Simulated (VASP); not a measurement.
A run of VASP 6.6.1:

File INCAR:

```
ALGO     = Normal         # electronic algorithm
EDIFF    = 1E-6           # SCF threshold, eV
ENCUT    = 500            # plane-wave cutoff, eV
GGA      = PE             # functional
GGA_COMPAT= F            
ISIF     = 2              # what is computed and relaxed
ISMEAR   = 0              # smearing method
IVDW     = 13             # dispersion correction
LASPH    = T              # aspherical terms in the spheres
LCHARG   = F              # write CHGCAR
LREAL    = F              # projectors in reciprocal space
LWAVE    = F              # write WAVECAR
NBANDS   = 13             # bands
NELM     = 120            # most SCF steps
PREC     = Accurate       # precision mode
SIGMA    = 0.1            # smearing width, eV
```

Contents of KPOINTS:

```
k-points
0
Gamma
  14 14 14
```

File POSCAR:

```
Pb
1.0
    0.0000000000      2.4800268881      2.4800268881
    2.4800268881      0.0000000000      2.4800268881
    2.4800268881      2.4800268881      0.0000000000
Pb
1
Direct
    0.0000000000      0.0000000000      0.0000000000
```

Potentials or basis: VASP PAW PBE potentials, release 64 (Pb_d).

Run with:

```console
$ cat potpaw_PBE.64/Pb_d/POTCAR > POTCAR
$ mpirun -np 1 vasp_std > vasp.out
```

Hardware: 1 thread of Intel Xeon 8481C, on a shared host.

Q: Estimate the wall time of this run.

A: Wall time 38 s on 1 thread of Intel Xeon 8481C, with other jobs on the host, peak memory 0.18 GiB. Counts: scf iterations 10, k points 104.
